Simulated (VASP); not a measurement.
# C17O in VASP: further runs, part 2 of 2

VASP 6.6.1. Earlier steps stand in the parts before.

### 3 Single point, PBE+D3(BJ)

Contents of INCAR:

```
ALGO = Normal
DIPOL = 0.5 0.5 0.311
EDIFF = 1E-6
ENCUT = 520
GGA = PE
IDIPOL = 3
ISIF = 2
ISMEAR = 0
IVDW = 12
LASPH = T
LCHARG = F
LDIPOL = T
LREAL = Auto
LWAVE = F
NBANDS = 52
NELM = 60
PREC = Accurate
SIGMA = 0.05
```

Contents of KPOINTS:

```
k-points
0
Gamma
  6 6 1
```

Contents of POSCAR:

```
C17O
1.0
    4.9298867130      0.0000000000      0.0000000000
   -0.0081547558      4.4132984516      0.0000000000
    0.0000000000      0.0000000000     23.6650337471
C O
17 1
Direct
    0.3745684085      0.7405378974      0.1690257467
    0.8745684085      0.7405378974      0.1690257467
    0.1243974091      0.6365956441      0.1920114160
    0.6243974091      0.6365956441      0.1920114160
    0.1240513173      0.4291046681      0.2380452569
    0.6240513173      0.4291046681      0.2380452569
    0.3738803179      0.3251624149      0.2610309261
    0.8738803179      0.3251624149      0.2610309261
    0.3735338584      0.1126520408      0.3070664644
    0.8735338584      0.1126520408      0.3070664644
    0.1233638388      0.0072945126      0.3289983678
    0.6233638388      0.0072945126      0.3289983678
    0.1229920122      0.7810454900      0.3748118563
    0.6229920122      0.7810454900      0.3748118563
    0.3728273188      0.6826774530      0.3936201337
    0.8728273188      0.6826774530      0.3936201337
    0.4978273188      1.4326774530      0.5563074149
    0.4978273188      1.4326774530      0.5077125127
```

Potentials or basis: VASP PAW PBE potentials, release 64 (C, O).

Launch:

```sh
$ cat potpaw_PBE.64/C/POTCAR potpaw_PBE.64/O/POTCAR > POTCAR
$ mpirun -np 1 vasp_std > vasp.out
```

OUTCAR:

```text
EDIFF = 1E-6
   ENCUT = 520
   GGA = PE
   ISIF = 2
   ISMEAR = 0
   IVDW = 12
   LASPH = T
   LREAL = Auto
   NELM = 60
   PREC = Accurate
 IVDW          = 12

 ion  position               nearest neighbor table
   1  0.375  0.741  0.169-   3 1.42   4 1.42
   2  0.875  0.741  0.169-   4 1.42   3 1.42
   3  0.124  0.637  0.192-   1 1.42   5 1.42   2 1.42
   4  0.624  0.637  0.192-   2 1.42   6 1.42   1 1.42
   5  0.124  0.429  0.238-   8 1.42   7 1.42   3 1.42
   6  0.624  0.429  0.238-   7 1.42   8 1.42   4 1.42
   7  0.374  0.325  0.261-   6 1.42   5 1.42   9 1.44
   8  0.874  0.325  0.261-   5 1.42   6 1.42  10 1.44
   9  0.374  0.113  0.307-  11 1.42  12 1.42   7 1.44
  10  0.874  0.113  0.307-  12 1.42  11 1.42   8 1.44
  11  0.123  0.007  0.329-   9 1.42  10 1.42  13 1.47
  12  0.623  0.007  0.329-  10 1.42   9 1.42  14 1.47
  13  0.123  0.781  0.375-  15 1.38  16 1.38  11 1.47
  14  0.623  0.781  0.375-  16 1.38  15 1.38  12 1.47
  15  0.373  0.683  0.394-  13 1.38  14 1.38
  16  0.873  0.683  0.394-  14 1.38  13 1.38
  17  0.498  0.433  0.556-  18 1.15
  18  0.498  0.433  0.508-  17 1.15

  Warning from LATTYP: Monoclinic adjustment (A1->A3, A2->A1, A3->A2)!
  LATTYP: Found a simple monoclinic cell.
 ALAT       =     4.4133059856
 B/A-ratio  =     5.3622009949
 C/A-ratio  =     1.1170507391
 COS(beta)  =    -0.0018477658

  Lattice vectors:

 A1 = (  -0.0081547558,   4.4132984516,   0.0000000000)
 A2 = (   0.0000000000,   0.0000000000,  23.6650337471)
 A3 = (   4.9298867130,   0.0000000000,   0.0000000000)

Analysis of symmetry for initial positions (statically):
=====================================================================
 Subroutine PRICEL returns:
 Original cell was already a primitive cell.

 Routine SETGRP: Setting up the symmetry group for a
 simple monoclinic supercell.

 Subroutine GETGRP returns: Found  1 space group operations
 (whereof  1 operations were pure point group operations)
 out of a pool of  4 trial point group operations.

The static configuration has the point symmetry C_1 .

Analysis of symmetry for dynamics (positions and initial velocities):
[... 174 lines left out ...]
 NGX is ok and might be reduce to    40

 dipolmoment           0.000000      0.000000      0.339652 electrons x Angstroem

 number of electron      74.0000004 magnetization

 dipolmoment           0.000000      0.000000     -0.054605 electrons x Angstroem

 Free energy of the ion-electron system (eV)
  ---------------------------------------------------
  ext. energy  EPLUGINS =         0.00000000
  ---------------------------------------------------
  free energy    TOTEN  =      -149.16170544 eV

  energy without entropy =     -149.13871689  energy(sigma->0) =     -149.15021116

 E-fermi :  -2.8752     XC(G=0):  -4.1817

 val. band max:       -2.8800762325   @ k =   0.5000   0.0000   0.0000
 cond. band min:      -2.8733275684   @ k =   0.5000   0.1667   0.0000
 fundamental gap:      0.0067486640
 Fermi energy:        -2.8752043697

 k-point     1 :       0.0000    0.0000    0.0000
  band No.  band energies     occupation
      1     -26.5155      2.00000
      2     -21.9343      2.00000
      3     -20.8029      2.00000
      4     -19.1633      2.00000
      5     -17.6820      2.00000
      6     -17.6477      2.00000
[... 1029 lines left out ...]
     48       4.1967      0.00000
     49       4.9156      0.00000
 [bands above 49 left out]

------------------------ aborting loop because EDIFF is reached ----------------------------------------

 vacuum level on the upper side and lower side of the slab       (xc-potential included)        -0.236         0.141

 Edisp (eV)   -1.96411

 E8    (eV) :    -0.5762

  FORCE on cell =-STRESS in cart. coord.  units (eV):
  Direction    XX          YY          ZZ          XY          YZ          ZX
  --------------------------------------------------------------------------------------
  -------------------------------------------------------------------------------------
  Total       2.58806    -0.09731    -0.97735    -0.04629    -0.30584     0.10209
  in kB       8.05336    -0.30280    -3.04125    -0.14403    -0.95171     0.31766
  external pressure =        1.57 kB  Pullay stress =        0.00 kB

 VOLUME and BASIS-vectors are now :
 -----------------------------------------------------------------------------
  energy-cutoff  :      520.00
  volume of cell :      514.88
      direct lattice vectors                 reciprocal lattice vectors
     4.929886713  0.000000000  0.000000000     0.202844418  0.000374810  0.000000000
    -0.008154756  4.413298452  0.000000000     0.000000000  0.226587894  0.000000000
     0.000000000  0.000000000 23.665033747     0.000000000  0.000000000  0.042256437

 POSITION                                       TOTAL-FORCE (eV/Angst)
 -----------------------------------------------------------------------------------
      1.84054      3.26821      4.00000        -0.010676     -1.163423      1.520409
      4.30548      3.26821      4.00000         0.011153     -1.158932      1.520286
      0.60807      2.80949      4.54396        -0.004911      1.847712     -2.287123
      3.07302      2.80949      4.54396        -0.001373      1.864532     -2.307096
      0.60806      1.89377      5.63335         0.003794     -0.842536      0.990877
      3.07300      1.89377      5.63335         0.003198     -0.845496      0.990638
[... 10 lines left out ...]
      2.45070      1.90953     13.16503        -0.010294      0.014523     -0.700644
      2.45070      1.90953     12.01503         0.047346     -0.049390      0.719122
 -----------------------------------------------------------------------------------
    total drift:                               -0.004817     -0.002600      0.017405

  FREE ENERGIE OF THE ION-ELECTRON SYSTEM (eV)
  ---------------------------------------------------
  free  energy   TOTEN  =      -151.1258163140 eV

  energy  without entropy=     -151.1028277636  energy(sigma->0) =     -151.11432204

 vacuum level on the upper side and lower side of the slab         2.927         3.366
```

Run time: 21 min. Hardware: 1 thread of Intel Xeon Platinum 8259CL at 2.50GHz (Skylake/Cascade Lake), shared host; peak memory 0.73 GiB.

What came out:

```
Free energy                : -151.1258 eV
Largest force              : 2.966 eV/Å
Band gap on the k mesh     : zero (bands 37 and 38 overlap by 0.05 eV)
Dispersion energy per atom : -0.109 eV
```

Forces in eV/Å, atoms in the order of the input:
```
C   -0.011 -1.163  1.520
C    0.011 -1.159  1.520
C   -0.005  1.848 -2.287
C   -0.001  1.865 -2.307
C    0.004 -0.843  0.991
C    0.003 -0.845  0.991
C    0.002  0.163 -0.216
C   -0.001  0.159 -0.216
C   -0.022 -0.026  0.009
C    0.026 -0.038  0.017
C    0.026  0.053 -0.056
C   -0.023  0.023 -0.027
C   -0.017  0.051 -0.040
C   -0.004 -0.120  0.149
C   -0.110  0.114 -0.166
C    0.086 -0.047  0.100
C   -0.010  0.015 -0.701
O    0.047 -0.049  0.719
```

Levels at points of the mesh, in eV from the Fermi level:
| k point | band 33 | band 34 | band 35 | band 36 | band 37 | band 38 | band 39 | band 40 | band 41 | band 42 |
| --- | --- | --- | --- | --- | --- | --- | --- | --- | --- | --- |
| (0.00, 0.00, 0.00) | -2.11 | -1.72 | -0.58 | -0.31 | -0.08 | 0.29 | 0.53 | 1.05 | 1.79 | 2.14 |
| (0.50, 0.00, 0.00) | -3.47 | -1.85 | -1.84 | -0.18 | -0.15 | -0.02 | 0.00 | 2.61 | 2.62 | 3.08 |
| (0.00, 0.50, 0.00) | -2.28 | -1.90 | -0.57 | -0.31 | -0.02 | 0.38 | 0.40 | 0.99 | 2.53 | 3.00 |
| (0.50, 0.50, 0.00) | -2.57 | -1.00 | -1.00 | -0.12 | -0.10 | 0.02 | 0.03 | 2.23 | 2.24 | 3.11 |

### 4 Single point, PBE+D3(BJ)

Contents of INCAR:

```
PREC = Accurate
ENCUT = 520
EDIFF = 1E-7
ISMEAR = 0
SIGMA = 0.05
LREAL = Auto
LASPH = T
NELM = 100
ALGO = Normal
ISIF = 2
LWAVE = F
LCHARG = F
LDIPOL = T
IDIPOL = 3
DIPOL = 0.5 0.5 0.311
GGA = PE
IVDW = 12
NBANDS = 52
```

Contents of KPOINTS:

```
Automatic mesh
0
Gamma
  6 6 1
```

Edit POSCAR of step 3 so:

```diff
@@ -24,3 +24,3 @@
     0.8728273188      0.6826774530      0.3936201337
-    0.4978273188      1.4326774530      0.5563074149
-    0.4978273188      1.4326774530      0.5077125127
+    0.7478273188      0.9326774530      0.5563074149
+    0.7478273188      0.9326774530      0.5077125127
```

Launch:

```sh
$ cat potpaw_PBE.64/C/POTCAR potpaw_PBE.64/O/POTCAR > POTCAR
$ mpirun -np 1 vasp_std > vasp.out
```

It took 21 min on 1 thread of Intel Xeon Platinum 8259CL at 2.50GHz (Skylake/Cascade Lake), shared host; peak memory 0.71 GiB.

It converged, with:

```
Free energy                : -151.1217 eV
Largest force              : 2.960 eV/Å
Band gap on the k mesh     : zero (bands 37 and 38 overlap by 0.03 eV)
Dispersion energy per atom : -0.109 eV
```

Forces in eV/Å, atoms in the order of the input:
```
C   -0.004 -1.159  1.520
C    0.005 -1.164  1.518
C   -0.003  1.855 -2.294
C   -0.004  1.863 -2.301
C    0.004 -0.842  0.993
C    0.003 -0.845  0.990
C    0.001  0.157 -0.218
C    0.000  0.159 -0.212
C   -0.011 -0.031  0.007
C    0.015 -0.021  0.006
C   -0.006  0.044 -0.044
C    0.010  0.012 -0.024
C   -0.009  0.009  0.004
C   -0.023 -0.062  0.040
C   -0.012 -0.002  0.045
C    0.045 -0.015 -0.095
C    0.006 -0.005 -0.704
O   -0.016  0.047  0.767
```

Levels at points of the mesh, in eV from the Fermi level:
```tsv
k point	band 34	band 35	band 36	band 37	band 38	band 39	band 40	band 41
(0.00, 0.00, 0.00)	-1.70	-0.56	-0.31	-0.09	0.28	0.57	1.06	1.81
(0.50, 0.00, 0.00)	-1.83	-1.82	-0.17	-0.15	-0.01	0.00	2.63	2.63
(0.00, 0.50, 0.00)	-1.89	-0.54	-0.31	-0.03	0.36	0.44	1.00	2.56
(0.50, 0.50, 0.00)	-0.99	-0.98	-0.11	-0.10	0.02	0.03	2.25	2.25
```

### 5 Summary

| cell | gap on the mesh (eV) | largest force (eV/Å) |
| --- | --- | --- |
| as given, atomic positions A | none | 2.96 |
| as given, atomic positions B | none | 2.97 |
| as given, atomic positions C | none | 2.96 |

Alike in all rows: task single point; level PBE+D3(BJ); potentials or basis VASP PAW PBE potentials, release 64 (C, O); no spin polarisation; k mesh 6 × 6 × 1; cutoff (eV) 520; smearing gaussian 0.05 eV.

Absolute energies hang on the potentials; compare differences alone.
